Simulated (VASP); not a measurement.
# Rb2ZrH4 (I4/mmm) in VASP: further runs

Runs on Rb2ZrH4. Level: PBE. Tasks: single point.

Everything below comes from runs of VASP 6.6.1. Logs are shortened: lines on timing, memory, paths and dates and some standing lists are left out, and cuts for length are marked.

### Step 1. The cell of the first run

Symmetry: I4/mmm, No. 139, tetragonal system. The conventional cell has a = 6.761 Å, b = 6.761 Å, c = 8.248 Å, α = 90.00°, β = 90.00°, γ = 90.00°. Rb (site symmetry -4m2) has 8 H at 3.18 Å and 4 Zr at 3.96 Å and 2 Rb at 4.12 Å within 4.2 Å. Within 2.7 Å of Zr (site symmetry 4/mmm) lie 4 H at 2.02 Å. H (site symmetry m2m) has 1 Zr at 2.02 Å within 2.7 Å.

The cell was generated, and may not be a known phase.

### Step 2. Single point, PBE

INCAR

```
PREC = Accurate
ENCUT = 500
EDIFF = 1E-6
ISMEAR = 0
SIGMA = 0.15
LREAL = F
LASPH = T
NELM = 120
ALGO = Normal
ISIF = 2
LWAVE = F
LCHARG = F
GGA = PE
NBANDS = 26
GGA_COMPAT = F
```

KPOINTS

```
regular mesh
0
Gamma
  3 3 3
```

POSCAR

```
Rb2ZrH4
1.0
   -3.3807263637      3.3807263637      4.1239845102
    3.3807263637     -3.3807263637      4.1239845102
    3.3807263637      3.3807263637     -4.1239845102
Rb Zr H
2 1 4
Direct
    0.7500000000      0.2500000000      0.5000000000
    0.2500000000      0.7500000000      0.5000000000
    0.0000000000      0.0000000000      0.0000000000
    0.2108687425      0.2108687425      0.4217374849
    0.2108687425      0.7891312575      0.0000000000
    0.7891312575      0.7891312575      0.5782625151
    0.7891312575      0.2108687425      0.0000000000
```

Potentials or basis: VASP PAW PBE potentials, release 64 (Rb_sv, Zr_sv, H).

Command:

```
cat potpaw_PBE.64/Rb_sv/POTCAR potpaw_PBE.64/Zr_sv/POTCAR potpaw_PBE.64/H/POTCAR > POTCAR
mpirun -np 1 vasp_std > vasp.out
```

OUTCAR:

```text
PREC = Accurate
   ENCUT = 500
   EDIFF = 1E-6
   ISMEAR = 0
   LREAL = F
   LASPH = T
   NELM = 120
   ISIF = 2
   GGA = PE

 ion  position               nearest neighbor table
   1  0.750  0.250  0.500-   6 3.18   4 3.18   7 3.18   7 3.18   5 3.18   5 3.18   4 3.18   6 3.18
                             3 3.96   3 3.96   3 3.96   3 3.96   2 4.12   2 4.12   2 4.78   2 4.78
   2  0.250  0.750  0.500-   6 3.18   4 3.18   5 3.18   5 3.18   7 3.18   7 3.18   6 3.18   4 3.18
                             3 3.96   3 3.96   3 3.96   3 3.96   1 4.12   1 4.12   1 4.78   1 4.78
   3  0.000  0.000  0.000-   4 2.02   6 2.02   5 2.02   7 2.02   1 3.96   2 3.96   1 3.96   2 3.96
                             1 3.96   2 3.96   1 3.96   2 3.96
   4  0.211  0.211  0.422-   3 2.02   2 3.18   1 3.18   2 3.18   1 3.18
   5  0.211  0.789  0.000-   3 2.02   2 3.18   1 3.18   2 3.18   1 3.18
   6  0.789  0.789  0.578-   3 2.02   1 3.18   2 3.18   2 3.18   1 3.18
   7  0.789  0.211  0.000-   3 2.02   1 3.18   2 3.18   1 3.18   2 3.18

  LATTYP: Found a body centered tetragonal cell.
 ALAT       =     6.7614527274
 C/A-ratio  =     1.2198516137

  Lattice vectors:

 A1 = (  -3.3807263637,   3.3807263637,   4.1239845102)
 A2 = (   3.3807263637,  -3.3807263637,   4.1239845102)
 A3 = (   3.3807263637,   3.3807263637,  -4.1239845102)

Analysis of symmetry for initial positions (statically):
=====================================================================
 Subroutine PRICEL returns:
 Original cell was already a primitive cell.

 Routine SETGRP: Setting up the symmetry group for a
 body centered tetragonal supercell.

 Subroutine GETGRP returns: Found 16 space group operations
 (whereof 16 operations were pure point group operations)
 out of a pool of 16 trial point group operations.

The static configuration has the point symmetry D_4h.

Analysis of symmetry for dynamics (positions and initial velocities):
=====================================================================
 Subroutine PRICEL returns:
 Original cell was already a primitive cell.

 Routine SETGRP: Setting up the symmetry group for a
 body centered tetragonal supercell.

 Subroutine GETGRP returns: Found 16 space group operations
 (whereof 16 operations were pure point group operations)
 out of a pool of 16 trial point group operations.

The dynamic configuration has the point symmetry D_4h.

 Subroutine INISYM returns: Found 16 space group operations
 (whereof 16 operations are pure point group operations),
 and found     1 'primitive' translations

----------------------------------------------------------------------------------------

                                     Primitive cell

  volume of cell :     188.5372

  direct lattice vectors                    reciprocal lattice vectors
    -3.380726364  3.380726364  4.123984510     0.000000000  0.147897211  0.121241968
     3.380726364 -3.380726364  4.123984510     0.147897211  0.000000000  0.121241968
     3.380726364  3.380726364 -4.123984510     0.147897211  0.147897211  0.000000000

  length of vectors
     6.313942487  6.313942487  6.313942487     0.191241209  0.191241209  0.209158241

  position of ions in fractional coordinates (direct lattice)
     0.750000000  0.250000000  0.500000000
     0.250000000  0.750000000  0.500000000
     0.000000000  0.000000000  0.000000000
     0.210868742  0.210868742  0.421737485
     0.210868742  0.789131258  0.000000000
     0.789131258  0.789131258  0.578262515
     0.789131258  0.210868742  0.000000000

  ion indices of the primitive-cell ions
   primitive index   ion index
                 1           1
                 2           2
                 3           3
                 4           4
                 5           5
                 6           6
                 7           7

----------------------------------------------------------------------------------------

 KPOINTS: regular mesh

Automatic generation of k-mesh.
 Grid dimensions read from file:
 generate k-points for:    3    3    3

 Generating k-lattice:

  Cartesian coordinates                     Fractional coordinates (reciprocal lattice)
     0.000000000  0.049299070  0.040413989     0.333333333  0.000000000  0.000000000
     0.049299070  0.000000000  0.040413989     0.000000000  0.333333333  0.000000000
     0.049299070  0.049299070  0.000000000     0.000000000  0.000000000  0.333333333

  Length of vectors
     0.063747070  0.063747070  0.069719414

  Shift w.r.t. Gamma in fractional coordinates (k-lattice)
     0.000000000  0.000000000  0.000000000

 Subroutine IBZKPT returns following result:
 ===========================================

 Found      6 irreducible k-points:

 Following reciprocal coordinates:
            Coordinates               Weight
  0.000000  0.000000  0.000000      1.000000
  0.333333 -0.000000  0.000000      8.000000
  0.333333  0.333333  0.000000      8.000000
 -0.333333  0.333333  0.000000      4.000000
 -0.333333  0.333333  0.333333      4.000000
 -0.333333 -0.333333  0.333333      2.000000
   k-points           NKPTS =      6   k-points in BZ     NKDIM =      6   number of bands    NBANDS=     26
   number of dos      NEDOS =    301   number of ions     NIONS =      7
   total plane-waves  NPLWV = 110592
   dimension x,y,z NGX =    48 NGY =   48 NGZ =   48
   dimension x,y,z NGXF=    96 NGYF=   96 NGZF=   96
   ions per type =               2   1   4
   NGX,Y,Z   is equivalent  to a cutoff of  12.64, 12.64, 12.64 a.u.
   NGXF,Y,Z  is equivalent  to a cutoff of  25.28, 25.28, 25.28 a.u.
 SYSTEM =  unknown system
   PREC   = accura    normal or accurate (medium, high low for compatibility)
   ISTART =      0    job   : 0-new  1-cont  2-samecut
   ICHARG =      2    charge: 1-file 2-atom 10-const
   ISPIN  =      1    spin polarized calculation?
   LNONCOLLINEAR =      F non collinear calculations
   LSORBIT =      F    spin-orbit coupling
   LASPH  =      T    aspherical Exc in radial PAW
   ENCUT  =  500.0 eV  36.75 Ry    6.06 a.u.  11.51 11.51 11.51*2*pi/ulx,y,z
   NELM   =    120;   NELMIN=  2; NELMDL= -5     # of ELM steps
   EDIFF  = 0.1E-05   stopping-criterion for ELM
   LREAL  =      F    real-space projection
   EDIFFG = 0.1E-04   stopping-criterion for IOM
   NSW    =      0    number of steps for IOM
   IBRION =     -1    ionic relax: 0-MD 1-quasi-New 2-CG
   NFREE  =      0    steps in history (QN), initial steepest desc. (CG)
   ISIF   =      2    stress and relaxation
   ISYM   =      2    0-nonsym 1-usesym 2-fastsym
   POTIM  = 0.5000    time-step for ionic-motion
   TEBEG  =    0.0;   TEEND  =   0.0 temperature during run
   PSTRESS=    0.0 pullay stress
   NELECT =      34.0000    total number of electrons
   NUPDOWN=      -1.0000    fix difference up-down
   EMIN   =  10.00;   EMAX   =-10.00  energy-range for DOS
   EFERMI =   0.00;   METHOD = LEGACY
   ISMEAR =     0;   SIGMA  =   0.15  broadening in eV -4-tet -1-fermi 0-gaus
   EFERMI_NEDOS =   21; number of points for ismear=-14 and -15
   IALGO  =     38    algorithm
   IMIX   =      4    mixing-type and parameters
     AMIX     =   0.40;   BMIX     =  1.00
     AMIX_MAG =   1.60;   BMIX_MAG =  1.00
  volume/ion in A,a.u.               =      26.93       181.76
  Fermi-wavevector in a.u.,A,eV,Ry     =   0.924916  1.747837 11.639361  0.855469
  Thomas-Fermi vector in A             =   2.050713
   LORBIT       =      0    0 simple, 1 ext, 2 COOP (PROOUT), +10 PAW based schemes
   GGA     = PE    functional components
   LHFCALC =     F    Hartree Fock is set to
   AEXX    =    0.0000 exact exchange contribution
   IVDW    =     0    specifies the selected vdW correction
   LEPSILON=     F    determine dielectric tensor
   LRPA    =     F    only Hartree local field effects (RPA)
 non-spin polarized calculation
 Gauss-broadening in eV      SIGMA  =   0.15
  energy-cutoff  :      500.00
  volume of cell :      188.54
 maximum number of plane-waves:      4823
 NGX is ok and might be reduce to    48
   NGX = 23   NGY = 23   NGZ = 23

 number of electron      34.0000000 magnetization

 Free energy of the ion-electron system (eV)
  ---------------------------------------------------
  ext. energy  EPLUGINS =         0.00000000
  ---------------------------------------------------
  free energy    TOTEN  =       -22.21517032 eV

  energy without entropy =      -22.11934324  energy(sigma->0) =      -22.16725678

 E-fermi :   0.8152     XC(G=0):  -6.7867

 val. band max:        0.7848627931   @ k =  -0.3333  -0.3333   0.3333
 cond. band min:       0.8614095090   @ k =  -0.3333   0.3333   0.0000
 fundamental gap:      0.0765467159
 Fermi energy:         0.8151897083

 k-point     1 :       0.0000    0.0000    0.0000
  band No.  band energies     occupation
      1     -49.1089      2.00000
      2     -27.1253      2.00000
      3     -27.1253      2.00000
      4     -27.0957      2.00000
      5     -27.0921      2.00000
      6     -27.0678      2.00000
[... 18 lines left out ...]
     25       5.9625      0.00000
     26       5.9625      0.00000

 k-point     2 :       0.3333   -0.0000    0.0000
  band No.  band energies     occupation
      1     -49.1089      2.00000
      2     -27.1354      2.00000
      3     -27.1253      2.00000
      4     -27.1002      2.00000
      5     -27.0786      2.00000
      6     -27.0664      2.00000
[... 18 lines left out ...]
     25       5.4118      0.00000
     26       5.6588      0.00000

 k-point     3 :       0.3333    0.3333    0.0000
  band No.  band energies     occupation
      1     -49.1089      2.00000
      2     -27.1386      2.00000
      3     -27.1302      2.00000
      4     -27.1004      2.00000
      5     -27.0703      2.00000
      6     -27.0663      2.00000
[... 18 lines left out ...]
     25       5.1496      0.00000
     26       5.3993      0.00000

 k-point     4 :      -0.3333    0.3333    0.0000
  band No.  band energies     occupation
      1     -49.1089      2.00000
      2     -27.1433      2.00000
      3     -27.1253      2.00000
      4     -27.0958      2.00000
      5     -27.0716      2.00000
      6     -27.0699      2.00000
[... 18 lines left out ...]
     25       5.2117      0.00000
     26       5.2908      0.00000

 k-point     5 :      -0.3333    0.3333    0.3333
  band No.  band energies     occupation
      1     -49.1089      2.00000
      2     -27.1354      2.00000
      3     -27.1254      2.00000
      4     -27.1088      2.00000
      5     -27.0773      2.00000
      6     -27.0588      2.00000
[... 18 lines left out ...]
     25       4.8800      0.00000
     26       5.2867      0.00000

 k-point     6 :      -0.3333   -0.3333    0.3333
  band No.  band energies     occupation
      1     -49.1089      2.00000
      2     -27.1254      2.00000
      3     -27.1254      2.00000
      4     -27.1137      2.00000
      5     -27.0814      2.00000
      6     -27.0600      2.00000
[... 18 lines left out ...]
     25       5.0724      0.00000
     26       5.0724      0.00000

------------------------ aborting loop because EDIFF is reached ----------------------------------------

  FORCE on cell =-STRESS in cart. coord.  units (eV):
  Direction    XX          YY          ZZ          XY          YZ          ZX
  --------------------------------------------------------------------------------------
  -------------------------------------------------------------------------------------
  Total       -0.0551722     -0.0551722      0.0316025      0.0000000     -0.0000000      0.0000000
  in kB       -0.4688501     -0.4688501      0.2685558      0.0000000     -0.0000000      0.0000000
  external PRESSURE =      -0.2230482 kB  Pullay stress =       0.0000000 kB

 VOLUME and BASIS-vectors are now :
 -----------------------------------------------------------------------------
  energy-cutoff  :      500.00
  volume of cell :      188.54
      direct lattice vectors                 reciprocal lattice vectors
    -3.380726364  3.380726364  4.123984510     0.000000000  0.147897211  0.121241968
     3.380726364 -3.380726364  4.123984510     0.147897211  0.000000000  0.121241968
     3.380726364  3.380726364 -4.123984510     0.147897211  0.147897211  0.000000000

 POSITION                                       TOTAL-FORCE (eV/Angst)
 -----------------------------------------------------------------------------------
     -0.00000      3.38073      2.06199        -0.000000      0.000000      0.000000
      3.38073     -0.00000      2.06199        -0.000000      0.000000      0.000000
      0.00000      0.00000      0.00000        -0.000000      0.000000      0.000000
      1.42578      1.42578      0.00000         0.001215      0.001215     -0.000000
      1.95495     -1.95495      4.12398        -0.001215      0.001215      0.000000
      1.95495      1.95495      4.12398        -0.001215     -0.001215      0.000000
     -1.95495      1.95495      4.12398         0.001215     -0.001215     -0.000000
 -----------------------------------------------------------------------------------
    total drift:                                0.000000     -0.000000      0.000000

  FREE ENERGIE OF THE ION-ELECTRON SYSTEM (eV)
  ---------------------------------------------------
  free  energy   TOTEN  =       -22.2151703241 eV

  energy  without entropy=      -22.1193432355  energy(sigma->0) =      -22.16725678
```

Run time: 87 s. Hardware: 1 thread of Intel Xeon 8481C, shared host; peak memory 0.32 GiB.

Results:

```yaml
Free_energy: -22.2152 eV
Pressure: 0.0 GPa
Band_gap_on_the_k_mesh: 0.01 eV (least direct gap 0.09 eV)
```

Caveat: the smearing spreads over this small gap. A k mesh can miss the band edges.

### Step 3. Single point, PBE

This run uses another cell than the first one, of 18.51 Å³/atom.

INCAR

```
  ALGO = Normal
  EDIFF = 1E-6
  ENCUT = 500
  GGA = PE
  GGA_COMPAT = F
  ISIF = 2
  ISMEAR = 0
  LASPH = T
  LCHARG = F
  LREAL = F
  LWAVE = F
  NBANDS = 26
  NELM = 120
  PREC = Accurate
  SIGMA = 0.15
```

KPOINTS

```
k-points
0
Gamma
  4 4 4
```

POSCAR

```
Rb2ZrH4
1.0
   -2.0772154720      2.0772154720      7.5085162198
    2.0772154720     -2.0772154720      7.5085162198
    2.0772154720      2.0772154720     -7.5085162198
Rb Zr H
2 1 4
Direct
    0.6571302813      0.6571302813      0.0000000000
    0.3428697187      0.3428697187      0.0000000000
    0.0000000000      0.0000000000      0.0000000000
    0.8607117643      0.8607117643      0.0000000000
    0.1392882357      0.1392882357      0.0000000000
    0.5000000000      0.0000000000      0.5000000000
    0.0000000000      0.5000000000      0.5000000000
```

Potentials or basis: VASP PAW PBE potentials, release 64 (Rb_sv, Zr_sv, H).

Command:

```
cat potpaw_PBE.64/Rb_sv/POTCAR potpaw_PBE.64/Zr_sv/POTCAR potpaw_PBE.64/H/POTCAR > POTCAR
mpirun -np 1 vasp_std > vasp.out
```

OUTCAR:

```text
EDIFF = 1E-6
   ENCUT = 500
   GGA = PE
   ISIF = 2
   ISMEAR = 0
   LASPH = T
   LREAL = F
   NELM = 120
   PREC = Accurate

 ion  position               nearest neighbor table
   1  0.657  0.657  0.000-   5 2.95   5 2.95   5 2.95   5 2.95   4 3.06   7 3.14   6 3.14   7 3.14
                             6 3.14   3 3.77   3 3.77   3 3.77   3 3.77   2 4.05   2 4.05   2 4.05
   2  0.343  0.343  0.000-   4 2.95   4 2.95   4 2.95   4 2.95   5 3.06   7 3.14   6 3.14   6 3.14
                             7 3.14   3 3.77   3 3.77   3 3.77   3 3.77   1 4.05   1 4.05   1 4.05
   3  0.000  0.000  0.000-   6 2.08   7 2.08   7 2.08   6 2.08   4 2.09   5 2.09   1 3.77   2 3.77
                             1 3.77   2 3.77   1 3.77   2 3.77   1 3.77   2 3.77
   4  0.861  0.861  0.000-   3 2.09   2 2.95   2 2.95   2 2.95   2 2.95   1 3.06
   5  0.139  0.139  0.000-   3 2.09   1 2.95   1 2.95   1 2.95   1 2.95   2 3.06
   6  0.500  0.000  0.500-   3 2.08   3 2.08   2 3.14   1 3.14   2 3.14   1 3.14
   7  0.000  0.500  0.500-   3 2.08   3 2.08   1 3.14   2 3.14   2 3.14   1 3.14

  LATTYP: Found a body centered tetragonal cell.
 ALAT       =     4.1544309440
 C/A-ratio  =     3.6147026252

  Lattice vectors:

[... 183 lines left out ...]

 k-point     1 :       0.0000    0.0000    0.0000
  band No.  band energies     occupation
      1     -46.7089      2.00000
      2     -25.3236      2.00000
      3     -25.2783      2.00000
      4     -24.7229      2.00000
      5     -24.7229      2.00000
      6     -24.7086      2.00000
[... 366 lines left out ...]
     25       7.0827      0.00000
     26       7.6984      0.00000

------------------------ aborting loop because EDIFF is reached ----------------------------------------

  FORCE on cell =-STRESS in cart. coord.  units (eV):
  Direction    XX          YY          ZZ          XY          YZ          ZX
  --------------------------------------------------------------------------------------
  -------------------------------------------------------------------------------------
  Total       -0.0170083     -0.0170083      0.2901558      0.0000000      0.0000000      0.0000000
  in kB       -0.2102785     -0.2102785      3.5872749      0.0000000      0.0000000      0.0000000
  external PRESSURE =       1.0555727 kB  Pullay stress =       0.0000000 kB

 VOLUME and BASIS-vectors are now :
 -----------------------------------------------------------------------------
  energy-cutoff  :      500.00
  volume of cell :      129.59
      direct lattice vectors                 reciprocal lattice vectors
    -2.077215472  2.077215472  7.508516220     0.000000000  0.240706853  0.066591053
     2.077215472 -2.077215472  7.508516220     0.240706853  0.000000000  0.066591053
     2.077215472  2.077215472 -7.508516220     0.240706853  0.240706853  0.000000000

 POSITION                                       TOTAL-FORCE (eV/Angst)
 -----------------------------------------------------------------------------------
      0.00000      0.00000      9.86815        -0.000000     -0.000000     -0.058337
      0.00000      0.00000      5.14889         0.000000      0.000000      0.058337
      0.00000      0.00000      0.00000         0.000000      0.000000      0.000000
      0.00000      0.00000     12.92534         0.000000      0.000000      0.015280
      0.00000      0.00000      2.09170         0.000000      0.000000     -0.015280
      0.00000      2.07722      0.00000         0.000000      0.000000      0.000000
      2.07722      0.00000      0.00000         0.000000      0.000000      0.000000
 -----------------------------------------------------------------------------------
    total drift:                               -0.000000      0.000000     -0.000000

  FREE ENERGIE OF THE ION-ELECTRON SYSTEM (eV)
  ---------------------------------------------------
  free  energy   TOTEN  =       -24.3866871216 eV

  energy  without entropy=      -24.3324010811  energy(sigma->0) =      -24.35954410
```

It took 2 min on 1 thread of Intel Xeon 8481C, shared host; peak memory 0.46 GiB.

Results:

| Quantity | Value |
| --- | --- |
| Free energy | -24.3867 eV |
| Pressure | 0.1 GPa |
| Largest force | 0.058 eV/Å |
| Band gap on the k mesh | zero (bands 17 and 18 overlap by 1.20 eV) |

Forces on the atoms (eV/Å):
```
Rb   0.000  0.000 -0.058
Rb   0.000  0.000  0.058
Zr   0.000  0.000  0.000
H    0.000  0.000  0.015
H    0.000  0.000 -0.015
H    0.000  0.000  0.000
H    0.000  0.000  0.000
```

Stress tensor (GPa, compression positive):
```
-0.02  0.00  0.00
 0.00 -0.02  0.00
 0.00  0.00  0.36
```

Caveat: the k points lie up to 0.39 Å⁻¹ apart, too coarse for converged energies and pressures of a metal.

The gap in the log of VASP goes by the Fermi energy; the results here count the filled bands.